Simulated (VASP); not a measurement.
# GaSi30 (a cell with a defect) in VASP: notebook

Aim: see how the results for GaSi30 (a cell with a defect) move with the level of theory and the settings. Levels: PBE, LDA. Tasks: single point.

All numbers are computed with VASP 6.6.1; they aren't measurements. Logs are shortened: lines on timing, memory, paths and dates and some standing lists are left out, and cuts for length are marked.

## Step 1: The cell of the first run

The cell holds a defect, 31 atoms: a = 9.474 Å, b = 9.474 Å, c = 9.474 Å, α = 109.47°, β = 109.47°, γ = 109.47°.

## Step 2: Single point, PBE

INCAR reads:

```
SYSTEM = GaSi30
ALGO     = Normal         ! electronic algorithm
EDIFF    = 1E-6           ! SCF threshold, eV
ENCUT    = 400            ! plane-wave cutoff, eV
GGA      = PE             ! functional
GGA_COMPAT= .False.      
ISIF     = 2              ! what is computed and relaxed
ISMEAR   = -1             ! smearing method
LASPH    = .True.         ! aspherical terms in the spheres
LCHARG   = .False.        ! write CHGCAR
LREAL    = Auto         
LWAVE    = .False.        ! write WAVECAR
NBANDS   = 88             ! bands
NELECT   = 134.0        
NELM     = 120            ! most SCF steps
PREC     = Accurate       ! precision mode
SIGMA    = 0.01           ! smearing width, eV
```

KPOINTS reads:

```
Automatic mesh
0
Gamma
  1 1 1
  0.25 0.25 0.25
```

POSCAR reads:

```
GaSi30
1.0
   -5.4697269700      5.4697269700      5.4697269700
    5.4697269700     -5.4697269700      5.4697269700
    5.4697269700      5.4697269700     -5.4697269700
Si Ga
30 1
Direct
    0.0005627338      0.0025539666      0.2512923419
    0.0010736368      0.2522570153      0.0028177823
    0.0034641583      0.5010059945      0.7480174097
    0.0049141393      0.7477984774      0.5005585315
    0.2475420633     -0.0001637193     -0.0008153972
    0.2495875036      0.2517635720      0.7489162663
    0.2500240885      0.7503041783      0.2515888832
    0.4990751851     -0.0003186631      0.7496385144
    0.4899840549      0.2541293208      0.5003216824
    0.4900799463      0.5011372624      0.2522402869
    0.4987142896      0.7501678827     -0.0021568718
    0.7488600478      0.0022096167      0.5004306458
    0.7573569070      0.2540231912      0.2535742657
    0.7486762177      0.5010869857      0.0020501023
    0.7374791323      0.7485333404      0.7477198629
    0.0004624545     -0.0003529427      0.5002703087
    0.0162409386      0.2607816638      0.2608526912
    0.0003971862      0.5011872649      0.0002923363
   -0.0071842708      0.7478094469      0.7471463425
    0.2486955030     -0.0007174947      0.2507865580
    0.2485882764      0.2512661066     -0.0018110593
    0.2547114340      0.5007805719      0.7410241905
    0.2572301155      0.7408156791      0.5008566269
    0.5014299644      0.0021631793      0.0012452175
    0.4985425260      0.2492998293      0.7501261987
    0.4983417847      0.7508715741      0.2477633724
    0.7507370153      0.0032220987      0.7528923331
    0.7458779062      0.2542209159      0.5004457288
    0.7462795716      0.5011092903      0.2540661550
    0.7503940366      0.7529416957      0.0020416010
    0.4461869876      0.5016097723      0.4993133140
```

Potentials or basis: VASP PAW PBE potentials, release 64 (Si, Ga_d).

Command:

```console
> cat potpaw_PBE.64/Si/POTCAR potpaw_PBE.64/Ga_d/POTCAR > POTCAR
> mpirun -np 1 vasp_std > vasp.out
```

OUTCAR:

```text
SYSTEM = GaSi30
   EDIFF = 1E-6
   ENCUT = 400
   GGA = PE
   ISIF = 2
   ISMEAR = -1
   LASPH = .True.
   LREAL = Auto
   NELECT = 134.0
   NELM = 120
   PREC = Accurate

 ion  position               nearest neighbor table
   1  0.001  0.003  0.251-  20 2.36  30 2.37  16 2.37  17 2.37
   2  0.001  0.252  0.003-  21 2.36  27 2.37  18 2.37  17 2.37
   3  0.003  0.501  0.748-  19 2.38  28 2.38  18 2.40  22 2.40
   4  0.005  0.748  0.501-  29 2.38  19 2.38  16 2.40  23 2.41
   5  0.248  1.000  0.999-  20 2.38  21 2.38  24 2.39  19 2.40
   6  0.250  0.252  0.749-  25 2.36  21 2.37  16 2.37  22 2.37
[... 8 lines left out ...]
  15  0.737  0.749  0.748-  30 2.36  27 2.36  19 2.42  31 2.51
  16  0.000  1.000  0.500-   6 2.37   1 2.37  12 2.39   4 2.40
  17  0.016  0.261  0.261-   1 2.37   2 2.37  13 2.41
  18  0.000  0.501  0.000-   2 2.37   7 2.37  14 2.39   3 2.40
  19  0.993  0.748  0.747-   3 2.38   4 2.38   5 2.40  15 2.42
  20  0.249  0.999  0.251-   9 2.36   1 2.36   7 2.37   5 2.38
  21  0.249  0.251  0.998-  10 2.36   2 2.36   6 2.37   5 2.38
  22  0.255  0.501  0.741-   6 2.37  11 2.37   3 2.40
  23  0.257  0.741  0.501-   8 2.37   7 2.37   4 2.41
  24  0.501  0.002  0.001-  11 2.37   8 2.37   5 2.39  13 2.40
  25  0.499  0.249  0.750-   9 2.36   6 2.36   8 2.37  14 2.38
  26  0.498  0.751  0.248-  10 2.36   7 2.36  11 2.37  12 2.38
  27  0.751  0.003  0.753-  15 2.36   8 2.36   2 2.37  12 2.38
  28  0.746  0.254  0.500-   3 2.38  13 2.38  12 2.40   9 2.42
  29  0.746  0.501  0.254-  13 2.38   4 2.38  14 2.40  10 2.42
  30  0.750  0.753  0.002-  15 2.36  11 2.36   1 2.37  14 2.38
  31  0.446  0.502  0.499-  10 2.51  15 2.51   9 2.52

  LATTYP: Found a body centered cubic cell.
 ALAT       =    10.9394539400

  Lattice vectors:

 A1 = (  -5.4697269700,   5.4697269700,   5.4697269700)
 A2 = (   5.4697269700,  -5.4697269700,   5.4697269700)
 A3 = (   5.4697269700,   5.4697269700,  -5.4697269700)

Analysis of symmetry for initial positions (statically):
=====================================================================
 Subroutine PRICEL returns:
 Original cell was already a primitive cell.

 Routine SETGRP: Setting up the symmetry group for a
 body centered cubic supercell.

 Subroutine GETGRP returns: Found  1 space group operations
 (whereof  1 operations were pure point group operations)
 out of a pool of 48 trial point group operations.

The static configuration has the point symmetry C_1 .

Analysis of symmetry for dynamics (positions and initial velocities):
=====================================================================
 Subroutine PRICEL returns:
 Original cell was already a primitive cell.

 Routine SETGRP: Setting up the symmetry group for a
 body centered cubic supercell.

 Subroutine GETGRP returns: Found  1 space group operations
 (whereof  1 operations were pure point group operations)
 out of a pool of 48 trial point group operations.

The dynamic configuration has the point symmetry C_1 .

 Subroutine INISYM returns: Found  1 space group operations
 (whereof  1 operations are pure point group operations),
 and found     1 'primitive' translations

----------------------------------------------------------------------------------------

                                     Primitive cell

  volume of cell :     654.5713

  direct lattice vectors                    reciprocal lattice vectors
    -5.469726970  5.469726970  5.469726970     0.000000000  0.091412241  0.091412241
     5.469726970 -5.469726970  5.469726970     0.091412241  0.000000000  0.091412241
     5.469726970  5.469726970 -5.469726970     0.091412241  0.091412241  0.000000000

  length of vectors
     9.473845016  9.473845016  9.473845016     0.129276431  0.129276431  0.129276431

  position of ions in fractional coordinates (direct lattice)
     0.000562734  0.002553967  0.251292342
     0.001073637  0.252257015  0.002817782
     0.003464158  0.501005994  0.748017410
     0.004914139  0.747798477  0.500558531
     0.247542063  0.999836281  0.999184603
     0.249587504  0.251763572  0.748916266
[... 23 lines left out ...]
     0.750394037  0.752941696  0.002041601
     0.446186988  0.501609772  0.499313314

  ion indices of the primitive-cell ions
   primitive index   ion index
                 1           1
                 2           2
                 3           3
                 4           4
                 5           5
                 6           6
[... 23 lines left out ...]
                30          30
                31          31

----------------------------------------------------------------------------------------

 KPOINTS: Automatic mesh

Automatic generation of k-mesh.
 Grid dimensions read from file:
 generate k-points for:    1    1    1

 Generating k-lattice:

  Cartesian coordinates                     Fractional coordinates (reciprocal lattice)
     0.000000000  0.091412241  0.091412241     1.000000000  0.000000000  0.000000000
     0.091412241  0.000000000  0.091412241     0.000000000  1.000000000  0.000000000
     0.091412241  0.091412241  0.000000000     0.000000000  0.000000000  1.000000000

  Length of vectors
     0.129276431  0.129276431  0.129276431

  Shift w.r.t. Gamma in fractional coordinates (k-lattice)
     0.250000000  0.250000000  0.250000000

 Subroutine IBZKPT returns following result:
 ===========================================

 Found      1 irreducible k-points:

 Following reciprocal coordinates:
            Coordinates               Weight
  0.250000  0.250000  0.250000      2.000000
   k-points           NKPTS =      1   k-points in BZ     NKDIM =      1   number of bands    NBANDS=     88
   number of dos      NEDOS =    301   number of ions     NIONS =     31
   total plane-waves  NPLWV = 262144
   dimension x,y,z NGX =    64 NGY =   64 NGZ =   64
   dimension x,y,z NGXF=   128 NGYF=  128 NGZF=  128
   ions per type =              30   1
   NGX,Y,Z   is equivalent  to a cutoff of  11.23, 11.23, 11.23 a.u.
   NGXF,Y,Z  is equivalent  to a cutoff of  22.46, 22.46, 22.46 a.u.
 SYSTEM =  GaSi30
   PREC   = accura    normal or accurate (medium, high low for compatibility)
   ISTART =      0    job   : 0-new  1-cont  2-samecut
   ICHARG =      2    charge: 1-file 2-atom 10-const
   ISPIN  =      1    spin polarized calculation?
   LNONCOLLINEAR =      F non collinear calculations
   LSORBIT =      F    spin-orbit coupling
   LASPH  =      T    aspherical Exc in radial PAW
   ENCUT  =  400.0 eV  29.40 Ry    5.42 a.u.  15.45 15.45 15.45*2*pi/ulx,y,z
   NELM   =    120;   NELMIN=  2; NELMDL= -5     # of ELM steps
   EDIFF  = 0.1E-05   stopping-criterion for ELM
   LREAL  =      T    real-space projection
   EDIFFG = 0.1E-04   stopping-criterion for IOM
   NSW    =      0    number of steps for IOM
   IBRION =     -1    ionic relax: 0-MD 1-quasi-New 2-CG
   NFREE  =      0    steps in history (QN), initial steepest desc. (CG)
   ISIF   =      2    stress and relaxation
   ISYM   =      2    0-nonsym 1-usesym 2-fastsym
   POTIM  = 0.5000    time-step for ionic-motion
   TEBEG  =    0.0;   TEEND  =   0.0 temperature during run
   PSTRESS=    0.0 pullay stress
   NELECT =     134.0000    total number of electrons
   NUPDOWN=      -1.0000    fix difference up-down
   EMIN   =  10.00;   EMAX   =-10.00  energy-range for DOS
   EFERMI =   0.00;   METHOD = LEGACY
   ISMEAR =    -1;   SIGMA  =   0.01  broadening in eV -4-tet -1-fermi 0-gaus
   EFERMI_NEDOS =   21; number of points for ismear=-14 and -15
   IALGO  =     38    algorithm
   IMIX   =      4    mixing-type and parameters
     AMIX     =   0.40;   BMIX     =  1.00
     AMIX_MAG =   1.60;   BMIX_MAG =  1.00
  volume/ion in A,a.u.               =      21.12       142.49
  Fermi-wavevector in a.u.,A,eV,Ry     =   0.964845  1.823292 12.666010  0.930925
  Thomas-Fermi vector in A             =   2.094511
   LORBIT       =      0    0 simple, 1 ext, 2 COOP (PROOUT), +10 PAW based schemes
   GGA     = PE    functional components
   LHFCALC =     F    Hartree Fock is set to
   AEXX    =    0.0000 exact exchange contribution
   IVDW    =     0    specifies the selected vdW correction
   LEPSILON=     F    determine dielectric tensor
   LRPA    =     F    only Hartree local field effects (RPA)
 non-spin polarized calculation
  energy-cutoff  :      400.00
  volume of cell :      654.57
 maximum number of plane-waves:     11872
 NGX is ok and might be reduce to    64
   NGX = 31   NGY = 31   NGZ = 31

 number of electron     134.0000001 magnetization

 Free energy of the ion-electron system (eV)
  ---------------------------------------------------
  ext. energy  EPLUGINS =         0.00000000
  ---------------------------------------------------
  free energy    TOTEN  =      -154.41535915 eV

  energy without entropy =     -154.38769774  energy(sigma->0) =     -154.40152844

 E-fermi :   5.8049     XC(G=0):  -9.2696

 val. band max:        5.8037527708   @ k =   0.2500   0.2500   0.2500
 cond. band min:       5.8060258665   @ k =   0.2500   0.2500   0.2500
 fundamental gap:      0.0022730957
 Fermi energy:         5.8048893186

 k-point     1 :       0.2500    0.2500    0.2500
  band No.  band energies     occupation
      1      -9.2754      2.00000
      2      -9.2728      2.00000
      3      -9.2571      2.00000
      4      -9.2008      2.00000
      5      -9.1993      2.00000
      6      -5.7027      2.00000
[... 71 lines left out ...]
     78       7.0426      0.00000
     79       7.1256      0.00000
 [bands above 79 left out]

------------------------ aborting loop because EDIFF is reached ----------------------------------------

  FORCE on cell =-STRESS in cart. coord.  units (eV):
  Direction    XX          YY          ZZ          XY          YZ          ZX
  --------------------------------------------------------------------------------------
  -------------------------------------------------------------------------------------
  Total        4.5565060      4.1545701      4.8309923      4.4759139     -4.5211244      4.5448149
  in kB       11.1528431     10.1690348     11.8246962     10.9555800    -11.0662404     11.1242271
  external PRESSURE =      11.0488580 kB  Pullay stress =       0.0000000 kB

 VOLUME and BASIS-vectors are now :
 -----------------------------------------------------------------------------
  energy-cutoff  :      400.00
  volume of cell :      654.57
      direct lattice vectors                 reciprocal lattice vectors
    -5.469726970  5.469726970  5.469726970     0.000000000  0.091412241  0.091412241
     5.469726970 -5.469726970  5.469726970     0.091412241  0.000000000  0.091412241
     5.469726970  5.469726970 -5.469726970     0.091412241  0.091412241  0.000000000

 POSITION                                       TOTAL-FORCE (eV/Angst)
 -----------------------------------------------------------------------------------
      1.38539      1.36361     -1.35745         0.011201     -0.003247     -0.004512
      1.38932     -1.35849      1.37024         0.014150     -0.004871     -0.002279
      6.81287      1.37003     -1.33214         0.013562     -0.010587     -0.013392
      6.80129     -1.32546      1.37921         0.017405     -0.017470      0.001957
      9.58011      1.35042      1.35755         0.001454     -0.005699     -0.004846
      4.10827      4.08447     -1.35411         0.001483     -0.011686     -0.006733
[... 23 lines left out ...]
      0.02510     -0.00277      8.21167         0.012665     -0.001318     -0.001996
      3.03426      2.42796      2.45308        -0.178164      0.193149      0.181252
 -----------------------------------------------------------------------------------
    total drift:                                0.001121     -0.000848     -0.007811

  FREE ENERGIE OF THE ION-ELECTRON SYSTEM (eV)
  ---------------------------------------------------
  free  energy   TOTEN  =      -154.4153591458 eV

  energy  without entropy=     -154.3876977415  energy(sigma->0) =     -154.40152844
```

It took 3.3 min on 1 thread of Intel Xeon 8481C, shared host; peak memory 0.52 GiB.

Results:

```
Free energy   : -154.4154 eV
Largest force : 0.319 eV/Å
```

Forces in eV/Å, atoms in the order of the input:
```
Si   0.011 -0.003 -0.005
Si   0.014 -0.005 -0.002
Si   0.014 -0.011 -0.013
Si   0.017 -0.017  0.002
Si   0.001 -0.006 -0.005
Si   0.001 -0.012 -0.007
Si   0.005 -0.005 -0.014
Si   0.005 -0.006 -0.012
Si  -0.026  0.024 -0.028
Si  -0.030 -0.020  0.032
Si   0.006 -0.013 -0.002
Si   0.005 -0.005 -0.001
Si   0.001 -0.016 -0.017
Si   0.002 -0.007 -0.001
Si   0.024  0.023  0.027
Si   0.006 -0.007 -0.007
Si   0.020 -0.019 -0.025
Si   0.007 -0.006 -0.001
Si   0.007 -0.001 -0.002
Si  -0.001 -0.003 -0.016
Si   0.005 -0.010 -0.007
Si   0.017 -0.015 -0.020
Si   0.024 -0.021 -0.025
Si   0.009 -0.010 -0.004
Si   0.003  0.000 -0.017
Si   0.009 -0.011 -0.007
Si   0.011 -0.005 -0.002
Si   0.002 -0.002 -0.005
Si  -0.006 -0.004  0.005
Si   0.013 -0.001 -0.002
Ga  -0.178  0.193  0.181
```

Levels at points of the mesh, in eV from the Fermi level:
```tsv
k point	band 65	band 66	band 67	band 68	band 69	band 70
(0.25, 0.25, 0.25)	-1.00	-1.00	0.00	0.00	0.51	1.03
```

Caveat: the k points lie up to 0.81 Å⁻¹ apart, too coarse for converged energies, forces and pressures; the cell carries a net charge on a neutralising background, which shifts energy and pressure; the cell is charged against a uniform background, so pressure and absolute levels hang on convention.

## Step 3: Single point, LDA

INCAR reads:

```
SYSTEM = GaSi30
  PREC = Accurate
  ENCUT = 400
  EDIFF = 1E-6
  ISMEAR = -1
  SIGMA = 0.01
  LREAL = Auto
  LASPH = .TRUE.
  NELM = 120
  ALGO = Normal
  ISIF = 2
  LWAVE = .FALSE.
  LCHARG = .TRUE.
  GGA = CA
  LELF = .TRUE.
  LVHAR = .TRUE.
  NBANDS = 88
  NELECT = 134.0
  GGA_COMPAT = .FALSE.
```

KPOINTS is that of step 2.

POSCAR reads:

```
GaSi30
1.0
   -5.4697269700      5.4697269700      5.4697269700
    5.4697269700     -5.4697269700      5.4697269700
    5.4697269700      5.4697269700     -5.4697269700
Si Ga
30 1
Direct
    0.0001319600      0.0062369700      0.2531626800
    0.0001408100      0.2539622100      0.0055546300
    0.0031729200      0.5013925100      0.7494332400
    0.0033168000      0.7502311800      0.5005931400
    0.2500457400      0.0017337600      0.0009535500
    0.2475332300      0.2536641600      0.7479306000
    0.2475823500      0.7487409300      0.2529793900
    0.4952876400     -0.0033882600      0.7483377900
    0.4940288300      0.2422343500      0.5005570900
    0.4941036400      0.5013790800      0.2413913900
    0.4952657800      0.7491068900     -0.0043993300
    0.7496829300      0.0010205900      0.5005675200
    0.7544984000      0.2525326800      0.2517548600
    0.7497182600      0.5014133600      0.0002405600
    0.7531612900      0.7605228700      0.7596914200
    0.0001245800      0.0005542100      0.5005396700
    0.0136569300      0.2651282500      0.2644630400
    0.0001823100      0.5013860000     -0.0001190200
   -0.0010182200      0.7512453700      0.7504027100
    0.2457058900     -0.0030313700      0.2493661200
    0.2457216000      0.2501558000     -0.0037641300
    0.2496875800      0.5013688700      0.7369264500
    0.2499344600      0.7377422400      0.5007929500
    0.5009638600      0.0022219600      0.0013940500
    0.4970152000      0.2483487300      0.7518366400
    0.4969383800      0.7525845500      0.2474123000
    0.7500835500      0.0057607100      0.7537121400
    0.7491367600      0.2515369900      0.5005612100
    0.7492270700      0.5013650300      0.2507519600
    0.7500956800      0.7545006100      0.0049126800
    0.5140939300      0.5013726500      0.5005263800
```

Potentials or basis: VASP PAW LDA potentials, release 64 (Si, Ga_d).

Command:

```console
> cat potpaw_LDA.64/Si/POTCAR potpaw_LDA.64/Ga_d/POTCAR > POTCAR
> mpirun -np 1 vasp_std > vasp.out
```

Wall time 1.9 min (1 thread of Intel Xeon 8481C, shared host); peak memory 0.41 GiB.

Results (log left out):

```
Free energy   : -170.8414 eV
Largest force : 0.166 eV/Å
```

Forces on the atoms (eV/Å):
```
Si  -0.009  0.011 -0.011
Si  -0.008 -0.010  0.012
Si   0.008 -0.006 -0.008
Si   0.009 -0.008 -0.007
Si  -0.003  0.000  0.000
Si  -0.010  0.009 -0.012
Si  -0.011 -0.012  0.009
Si   0.010  0.013  0.009
Si   0.049 -0.049  0.062
Si   0.049  0.061 -0.051
Si   0.012  0.010  0.009
Si   0.003 -0.001  0.004
Si   0.007 -0.009 -0.009
Si   0.001  0.004  0.000
Si  -0.061 -0.049 -0.049
Si   0.007 -0.003  0.010
Si  -0.062 -0.064 -0.063
Si   0.004  0.008 -0.003
Si  -0.005  0.004  0.004
Si   0.005  0.003  0.001
Si   0.005  0.001  0.002
Si   0.062  0.062 -0.061
Si   0.060 -0.064  0.061
Si  -0.010 -0.004 -0.003
Si  -0.003 -0.007  0.000
Si  -0.003  0.001 -0.006
Si   0.000  0.002 -0.007
Si  -0.004  0.004  0.005
Si  -0.003  0.005  0.005
Si  -0.001 -0.007  0.002
Ga  -0.095  0.096  0.096
```

Levels at points of the mesh, in eV from the Fermi level:
```csv
k point,band 64,band 65,band 66,band 67,band 68,band 69,band 70,band 71
"(0.25, 0.25, 0.25)",-1.26,-1.11,-1.11,0.00,0.00,0.63,0.89,0.90
```

Caveat: the k points lie up to 0.81 Å⁻¹ apart, too coarse for converged energies, forces and pressures; the cell carries a net charge on a neutralising background, which shifts energy and pressure; the cell is charged against a uniform background, so pressure and absolute levels hang on convention.

(Part 1 of 2 ends here.)
